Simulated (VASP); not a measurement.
# Si24Mo11 (a cell with a defect) in VASP: further runs

Runs on Si24Mo11 (a cell with a defect). Level: PBE. Tasks: single point.

Program: VASP 6.6.1. These are calculated values, not measurements. Logs are shortened: lines on timing, memory, paths and dates and some standing lists are left out, and cuts for length are marked.

### Step 1. The cell of the first run

The cell holds a defect, 35 atoms: a = 8.020 Å, b = 8.020 Å, c = 9.171 Å, α = 73.39°, β = 73.39°, γ = 59.36°.

### Step 2. Single point, PBE, collinear spin

File INCAR:

```
PREC = Accurate
ENCUT = 520
EDIFF = 1E-6
ISMEAR = 0
SIGMA = 0.05
LREAL = Auto
LASPH = True
NELM = 150
ALGO = Normal
ISIF = 2
LWAVE = False
LCHARG = False
ISPIN = 2
MAGMOM = 0 0 0 0 0 0 0 0 0 0 0 0 0 0 0 0 0 0 0 0 0 0 0 0 0 0 0 0 1 0 0 0 0 0 0
LORBIT = 11
LMAXMIX = 4
GGA = PE
NELECT = 251.0
NBANDS = 152
LUSENCCL = False
```

File KPOINTS:

```
Automatic mesh
0
Gamma
  2 2 1
```

File POSCAR:

```
Si24Mo11
1.0
   -2.2927360000      3.9711350000      6.5797600000
    4.5854720000      0.0000000000      6.5797600000
    4.5854720000      7.9422700000      0.0000000000
Si Mo
24 11
Direct
    0.7528936617      0.0798450696      0.0412412669
    0.0006122838      0.1644087316      0.0805710434
    0.1683843082      0.3310023645      0.2493216877
    0.0783237310      0.7563182735      0.0412902948
    0.1608060112      0.0052411680      0.3364594810
    0.3340862936      0.1648574025      0.9881870159
    0.7338939676      0.0781670618      0.5517960326
   -0.0028419776      0.1655789214      0.5797419315
    0.1701208282      0.3311317531      0.7532439263
    0.0771196339      0.7557916869      0.5406726482
    0.1809624032      0.0050642213      0.8263560627
    0.3361770505      0.1627339466      0.5043910071
    0.2509332120      0.5802424635      0.2898638152
    0.4999031347      0.6653778311      0.3306613372
    0.6625765864      0.8341077014      0.5108121181
    0.5769013008      0.2534474422      0.2906879833
    0.6628092033      0.4980855220      0.5888653930
    0.8289567037      0.6700620804      0.2486202556
    0.2584292928      0.5783068316      0.7914170201
    0.5019993248      0.6819187900      0.8286242077
    0.6615715058      0.8404847842     -0.0062815471
    0.5773355960      0.2354214192      0.7920678820
    0.6635126497      0.5027013661      0.0858199362
    0.8299121267      0.6729775520      0.7449687376
   -0.0006396079      0.4995240157     -0.0006955542
    0.3353666851      0.8322799770      0.0822018904
    0.4163996823      0.4223725344      0.0408299876
   -0.0012119391      0.5011905457      0.4992287186
    0.3286922912      0.8372306191      0.5826154223
    0.4181733223      0.4140794177      0.5399008719
    0.4977962797      0.0006707765      0.2493804519
    0.8292560930      0.3318599956      0.3353471219
    0.9162594314      0.9175062111      0.2896374706
    0.8282682018      0.3318053595      0.8332574556
    0.9162681280      0.9192597631      0.7923972265
```

Potentials or basis: VASP PAW PBE potentials, release 64 (Si, Mo_sv).

Run with:

```sh
$ cat potpaw_PBE.64/Si/POTCAR potpaw_PBE.64/Mo_sv/POTCAR > POTCAR
$ mpirun -np 1 vasp_std > vasp.out
```

OUTCAR:

```text
PREC = Accurate
   ENCUT = 520
   EDIFF = 1E-6
   ISMEAR = 0
   LREAL = Auto
   LASPH = True
   NELM = 150
   ISIF = 2
   ISPIN = 2
   LORBIT = 11
   GGA = PE
   NELECT = 251.0

 ion  position               nearest neighbor table
   1  0.753  0.080  0.041-   2 2.54  34 2.54  21 2.55  31 2.58   4 2.58  35 2.61  33 2.62  16 2.67
                            22 2.68  27 2.70  18 3.14
   2  0.001  0.164  0.081-   1 2.54  33 2.55   6 2.57  25 2.57  26 2.65  34 2.65  11 2.66   5 2.67
                            23 2.68  32 2.69   4 3.11   9 3.14
   3  0.168  0.331  0.249-   5 2.53  13 2.55  27 2.58  32 2.60  31 2.62  25 2.66  28 2.66  12 2.69
                            18 2.69   6 2.73  16 3.12
   4  0.078  0.756  0.041-  18 2.56  26 2.57   1 2.58  25 2.59  33 2.61  35 2.62  11 2.65  13 2.66
                            27 2.67  19 2.69   2 3.11
   5  0.161  0.005  0.336-   3 2.53  10 2.54  33 2.57   8 2.57  31 2.57  32 2.61  29 2.62   2 2.67
                            14 2.70  26 2.71
   6  0.334  0.165  0.988-  22 2.43   9 2.52  26 2.55   2 2.57  21 2.59  27 2.66  25 2.66  31 2.73
                             3 2.73  11 3.01  19 3.13
   7  0.734  0.078  0.552-  15 2.45  22 2.53  30 2.59   8 2.63  35 2.64  10 2.65  32 2.66  16 2.70
                            33 2.72  24 3.04  12 3.04
   8  0.997  0.166  0.580-  35 2.55   5 2.57  28 2.59  12 2.60  32 2.61  29 2.62   7 2.63  17 2.65
                            34 2.67  11 2.69  10 3.12
   9  0.170  0.331  0.753-  11 2.47   6 2.52  19 2.55  30 2.57  25 2.62  34 2.63  12 2.65  28 2.70
[... 39 lines left out ...]
  29  0.329  0.837  0.583-  12 2.53  15 2.56  10 2.56  19 2.57  11 2.61   8 2.62   5 2.62  20 2.64
                            17 2.67  14 2.68  35 3.15  31 3.17  30 3.21
  30  0.418  0.414  0.540-  12 2.54  17 2.56  14 2.57   9 2.57   7 2.59  16 2.62  22 2.64  13 2.65
                            19 2.65  10 2.71  32 3.13  28 3.18  29 3.21
  31  0.498  0.001  0.249-  16 2.56  14 2.57   5 2.57   1 2.58   3 2.62  18 2.63  21 2.67  12 2.67
                             6 2.73  15 2.73  26 3.16  29 3.17  33 3.18  27 3.21
  32  0.829  0.332  0.335-  16 2.56  18 2.60   3 2.60   8 2.61   5 2.61  14 2.63  23 2.64   7 2.66
                            17 2.67   2 2.69  30 3.13  33 3.16  28 3.19  25 3.20
  33  0.916  0.918  0.290-   2 2.55  18 2.56   5 2.57   4 2.61   1 2.62  10 2.63  15 2.64  13 2.67
                            16 2.68   7 2.72  32 3.16  28 3.18  26 3.18  31 3.18
  34  0.828  0.332  0.833-   1 2.54  17 2.60   9 2.63  24 2.63  22 2.64   2 2.65   8 2.67  23 2.68
                            20 2.69  11 2.70  35 3.12  27 3.13  28 3.20  25 3.20
  35  0.916  0.919  0.792-  21 2.54   8 2.55  24 2.57  22 2.61   1 2.61   4 2.62   7 2.64  10 2.65
                            11 2.66  19 2.71  34 3.12  29 3.15  25 3.19

  LATTYP: Found a base centered monoclinic cell.
 ALAT       =    13.9355487220
 B/A-ratio  =     0.5699287856
 C/A-ratio  =     0.6580970557
 COS(beta)  =    -0.3290485279

  Lattice vectors:

[... 256 lines left out ...]

  energy without entropy =     -252.67635923  energy(sigma->0) =     -252.67884561

 E-fermi :  12.2030     XC(G=0): -12.2642

 val. band max:       12.1469132176   @ k =   0.0000   0.5000   0.0000
 cond. band min:      12.2553163171   @ k =   0.0000   0.0000   0.0000
 fundamental gap:      0.1084030995
 Fermi energy:        12.2029525645

 spin component 1

 k-point     1 :       0.0000    0.0000    0.0000
  band No.  band energies     occupation
      1     -48.8143      1.00000
      2     -48.7911      1.00000
      3     -48.7768      1.00000
      4     -48.7496      1.00000
      5     -48.7357      1.00000
      6     -48.7268      1.00000
[... 549 lines left out ...]
    136      13.8613      0.00000
    137      13.9032      0.00000
 Fermi energy:        12.2029525645

 spin component 2

 k-point     1 :       0.0000    0.0000    0.0000
  band No.  band energies     occupation
      1     -48.8143      1.00000
      2     -48.7912      1.00000
      3     -48.7768      1.00000
      4     -48.7496      1.00000
      5     -48.7357      1.00000
      6     -48.7268      1.00000
[... 549 lines left out ...]
    136      13.8614      0.00000
    137      13.9032      0.00000
 [bands above 137 left out]

------------------------ aborting loop because EDIFF is reached ----------------------------------------

  FORCE on cell =-STRESS in cart. coord.  units (eV):
  Direction    XX          YY          ZZ          XY          YZ          ZX
  --------------------------------------------------------------------------------------
  -------------------------------------------------------------------------------------
  Total       22.8875079     16.0658714     21.2904885     -5.5893950      0.9434022     -0.2015483
  in kB       76.5139017     53.7088837     71.1749985    -18.6855826      3.1538331     -0.6737846
  external PRESSURE =      67.1325947 kB  Pullay stress =       0.0000000 kB

 VOLUME and BASIS-vectors are now :
 -----------------------------------------------------------------------------
  energy-cutoff  :      520.00
  volume of cell :      479.26
      direct lattice vectors                 reciprocal lattice vectors
    -2.292736000  3.971135000  6.579760000    -0.109040029  0.062954294  0.075990614
     4.585472000  0.000000000  6.579760000     0.109040029 -0.062954294  0.075990614
     4.585472000  7.942270000  0.000000000     0.054520015  0.094431441 -0.037995307

 POSITION                                       TOTAL-FORCE (eV/Angst)
 -----------------------------------------------------------------------------------
     -1.17095      3.31739      5.47922        -0.002926      0.003097     -0.001620
      1.12194      0.64235      1.08580        -0.002130     -0.002383     -0.002702
      2.27500      2.64886      3.28584         0.001317      0.005514     -0.001898
      3.47784      0.63897      5.49174         0.004800     -0.000682     -0.003452
      1.19817      3.31083      1.09255         0.001279      0.003866     -0.000530
      4.52128      9.17515      3.28293        -0.004784     -0.002375      0.002995
[... 27 lines left out ...]
      3.44336      9.90712      7.63301         0.007397      0.000470      0.005976
      5.74799      9.93206     12.07733        -0.003707      0.000044     -0.000481
 -----------------------------------------------------------------------------------
    total drift:                                0.002625      0.003209      0.007471

  FREE ENERGIE OF THE ION-ELECTRON SYSTEM (eV)
  ---------------------------------------------------
  free  energy   TOTEN  =      -252.6813319806 eV

  energy  without entropy=     -252.6763592325  energy(sigma->0) =     -252.67884561

 total charge

# of ion       s       p       d       tot
------------------------------------------
    1        0.751   0.883   0.000   1.634
    2        0.753   0.873   0.000   1.627
    3        0.744   0.873   0.000   1.617
    4        0.749   0.881   0.000   1.631
    5        0.745   0.891   0.000   1.636
    6        0.755   0.876   0.000   1.630
[... 27 lines left out ...]
   34        2.274   6.190   4.176  12.639
   35        2.283   6.202   4.222  12.707
--------------------------------------------------
tot         43.093  89.136  46.396 178.624

 magnetization (x)

# of ion       s       p       d       tot
------------------------------------------
    1       -0.000  -0.000   0.000  -0.000
    2       -0.000  -0.000   0.000  -0.000
    3        0.000   0.000   0.000   0.000
    4        0.000   0.000   0.000   0.000
    5        0.000   0.000   0.000   0.000
    6       -0.000   0.000   0.000  -0.000
[... 27 lines left out ...]
   34       -0.000  -0.000   0.000   0.000
   35        0.000   0.000   0.000   0.000
--------------------------------------------------
tot          0.000   0.000  -0.000  -0.000
```

stdout:

```text
Offloading initialized ...    1 GPUs detected
 POSCAR found type information on POSCAR SiMo
 POSCAR found :  2 types and      35 ions
 scaLAPACK will be used selectively (only on CPU)
 LDA part: xc-table for (Slater+PW92), standard interpolation
 -----------------------------------------------------------------------------
|                                                                             |
|           W    W    AA    RRRRR   N    N  II  N    N   GGGG   !!!           |
[... 15 lines left out ...]

 POSCAR, INCAR and KPOINTS ok, starting setup
 FFT: planning ... GRIDC
 FFT: planning ... GRID_SOFT
 FFT: planning ... GRID
 WAVECAR not read
 entering main loop
 the old and the new charge density differ
 old charge density:   250.00000 new  251.00000
    0.699E+01
```

Run time: 5.2 min. Hardware: 1 × NVIDIA H100 80GB with 1 thread of AMD EPYC 7R13 (Zen 3), shared host; peak memory 1.8 GiB.

What came out:

* Free energy: -252.6813 eV
* Largest force: 0.011 eV/Å
* Net moment: 0.00 μB per cell
* Valence electrons inside the program's atomic spheres: Si 1.63, 1.62, 1.64, 1.61 (each value once); Mo 12.68, 12.72, 12.67, 12.73, 12.70, 12.64, 12.71 (each value once)

Forces on the atoms (eV/Å):
```
Si  -0.003  0.003 -0.002
Si  -0.002 -0.002 -0.003
Si   0.001  0.006 -0.002
Si   0.005 -0.001 -0.003
Si   0.001  0.004 -0.001
Si  -0.005 -0.002  0.003
Si   0.000  0.002 -0.006
Si  -0.005  0.000  0.002
Si  -0.001  0.005 -0.005
Si   0.003  0.002  0.000
Si   0.000  0.001  0.003
Si  -0.002 -0.003  0.003
Si  -0.003  0.000  0.002
Si  -0.006 -0.004  0.004
Si   0.004  0.009 -0.002
Si   0.002 -0.005  0.000
Si   0.006 -0.001  0.000
Si   0.001 -0.003 -0.003
Si  -0.006 -0.004 -0.004
Si   0.001 -0.005  0.002
Si  -0.005  0.004  0.000
Si   0.000 -0.003 -0.005
Si   0.003  0.002 -0.001
Si  -0.002 -0.004 -0.002
Mo   0.001 -0.008  0.007
Mo  -0.005 -0.003  0.001
Mo   0.002  0.001  0.003
Mo   0.005 -0.008 -0.001
Mo   0.002  0.005  0.004
Mo   0.000  0.007  0.002
Mo   0.001  0.004  0.001
Mo   0.004  0.003  0.000
Mo   0.000  0.001 -0.003
Mo   0.007  0.000  0.006
Mo  -0.004  0.000  0.000
```

Caveat: the k points lie up to 0.73 Å⁻¹ apart; the cell carries a net charge on a neutralising background, which shifts energy and pressure; the cell is charged against a uniform background, so pressure and absolute levels hang on convention.

### Step 3. Single point, PBE, collinear spin

INCAR, as its differences from that of step 2:

```diff
@@ -2,3 +2,3 @@
 ENCUT = 520
-EDIFF = 1E-6
+EDIFF = 1E-7
 ISMEAR = 0
@@ -11,3 +11,3 @@
 LWAVE = False
-LCHARG = False
+LCHARG = True
 ISPIN = 2
@@ -17,2 +17,4 @@
 GGA = PE
+LELF = True
+LVHAR = True
 NELECT = 251.0
```

File KPOINTS:

```
regular mesh
0
Gamma
  2 2 1
```

File POSCAR:

```
Si24Mo11
1.0
   -2.2927360000      3.9711350000      6.5797600000
    4.5854720000      0.0000000000      6.5797600000
    4.5854720000      7.9422700000      0.0000000000
Si Mo
24 11
Direct
    0.7535932696      0.0809629874      0.0430101881
    0.0027713981      0.1636205665      0.0834476476
    0.1694546122      0.3315222379      0.2523410786
    0.0805400984      0.7550932300      0.0420977243
    0.1691465399     -0.0023594004      0.3445755394
    0.3286429182      0.1710282565      0.9966161881
    0.7557124982      0.0735506195      0.5414055653
    0.0032324216      0.1614602387      0.5794371955
    0.1683732576      0.3345852538      0.7532177259
    0.0985255490      0.7545169022      0.5407911007
    0.1711765664     -0.0042289095      0.8284803264
    0.3289255245      0.1510392788      0.5064958174
    0.2541212284      0.5792170631      0.2917159291
    0.4937125797      0.6702677023      0.3392437884
    0.6519235971      0.8298890239      0.5042190000
    0.5775835810      0.2536410980      0.2915958812
    0.6610932084      0.5018824264      0.5879276724
    0.8314753843      0.6684230350      0.2469554843
    0.2555134022      0.5979212179      0.7811470187
    0.4996589169      0.6693747041      0.8217305336
    0.6685045808      0.8318630964      0.0021965571
    0.5781458607      0.2547824655      0.7922592840
    0.6638195319      0.5029083070      0.0842841821
    0.8357241358      0.6690547194      0.7440129024
    0.0021104010      0.5027119564     -0.0024553954
    0.3331200330      0.8341277856      0.0835816111
    0.4164725962      0.4157224711      0.0431552848
    0.0020308237      0.5036487781      0.4995545591
    0.4967154865      1.0030940723      0.7503074303
    0.4147138380      0.4155585268      0.5405341471
    0.5016702799     -0.0034482057      0.2506965929
    0.8343554669      0.3325821335      0.3335474981
    0.9114886631      0.9156378713      0.2920197346
    0.8327832648      0.3331964162      0.8336307196
    0.9198361161      0.9138182539      0.7928888273
```

Potentials or basis: VASP PAW PBE potentials, release 64 (Si, Mo_sv).

Run with:

```sh
$ cat potpaw_PBE.64/Si/POTCAR potpaw_PBE.64/Mo_sv/POTCAR > POTCAR
$ mpirun -np 1 vasp_std > vasp.out
```

It took 6.2 min on 1 × NVIDIA H100 80GB with 1 thread of AMD EPYC 7R13 (Zen 3), shared host; peak memory 1.8 GiB.

The run converged. Its results:

```yaml
Free_energy: -252.6812 eV
Largest_force: 0.014 eV/Å
Net_moment: 0.00 μB per cell
Valence_electrons_inside_the_program's_atomic_spheres: Si 1.63, 1.62, 1.64, 1.61 (each value once); Mo 12.68, 12.70, 12.64, 12.73, 12.71, 12.72, 12.67 (each value once)
```

Forces on the atoms (eV/Å):
```
Si  -0.005 -0.001  0.001
Si  -0.001  0.005  0.005
Si  -0.010  0.006 -0.003
Si   0.007 -0.001 -0.005
Si   0.005  0.001  0.007
Si  -0.006 -0.010  0.005
Si   0.004  0.008 -0.007
Si   0.012 -0.002 -0.002
Si  -0.001  0.003  0.003
Si   0.008  0.003  0.003
Si   0.001  0.004 -0.004
Si  -0.005  0.001 -0.001
Si  -0.010 -0.002 -0.007
Si  -0.004 -0.004 -0.001
Si   0.004  0.005  0.007
Si   0.000 -0.003  0.001
Si  -0.002 -0.002 -0.003
Si   0.006 -0.008 -0.008
Si  -0.008  0.001  0.011
Si  -0.001  0.005  0.003
Si   0.006  0.007  0.006
Si  -0.002 -0.004 -0.004
Si   0.004 -0.003  0.008
Si   0.005 -0.003  0.008
Mo  -0.001 -0.010 -0.008
Mo  -0.008 -0.004  0.010
Mo   0.003  0.005 -0.005
Mo   0.003  0.002  0.003
Mo   0.002 -0.006  0.005
Mo   0.003 -0.005 -0.001
Mo   0.000 -0.001 -0.001
Mo   0.001  0.006  0.002
Mo  -0.006  0.001 -0.007
Mo   0.003 -0.001 -0.010
Mo  -0.006  0.004 -0.012
```

Levels at points of the mesh, in eV from the Fermi level:
Spin up:
| k point | band 122 | band 123 | band 124 | band 125 | band 126 | band 127 | band 128 | band 129 |
| --- | --- | --- | --- | --- | --- | --- | --- | --- |
| (0.00, 0.00, 0.00) | -0.75 | -0.70 | -0.52 | -0.36 | 0.05 | 0.39 | 0.81 | 0.84 |
| (0.50, 0.00, 0.00) | -0.88 | -0.74 | -0.56 | -0.20 | -0.06 | 0.27 | 0.47 | 0.53 |
| (0.00, 0.50, 0.00) | -0.73 | -0.69 | -0.53 | -0.27 | -0.08 | 0.26 | 0.33 | 0.80 |
| (0.50, 0.50, 0.00) | -0.70 | -0.53 | -0.48 | -0.36 | 0.12 | 0.19 | 0.52 | 0.80 |
Spin down:
| k point | band 122 | band 123 | band 124 | band 125 | band 126 | band 127 | band 128 | band 129 |
| --- | --- | --- | --- | --- | --- | --- | --- | --- |
| (0.00, 0.00, 0.00) | -0.75 | -0.70 | -0.52 | -0.36 | 0.05 | 0.39 | 0.81 | 0.84 |
| (0.50, 0.00, 0.00) | -0.88 | -0.74 | -0.56 | -0.20 | -0.06 | 0.27 | 0.47 | 0.53 |
| (0.00, 0.50, 0.00) | -0.73 | -0.69 | -0.53 | -0.27 | -0.08 | 0.26 | 0.33 | 0.80 |
| (0.50, 0.50, 0.00) | -0.70 | -0.53 | -0.48 | -0.36 | 0.12 | 0.19 | 0.52 | 0.80 |

Caveat: the k points lie up to 0.73 Å⁻¹ apart; the cell carries a net charge on a neutralising background, which shifts energy and pressure; the cell is charged against a uniform background, so pressure and absolute levels hang on convention.
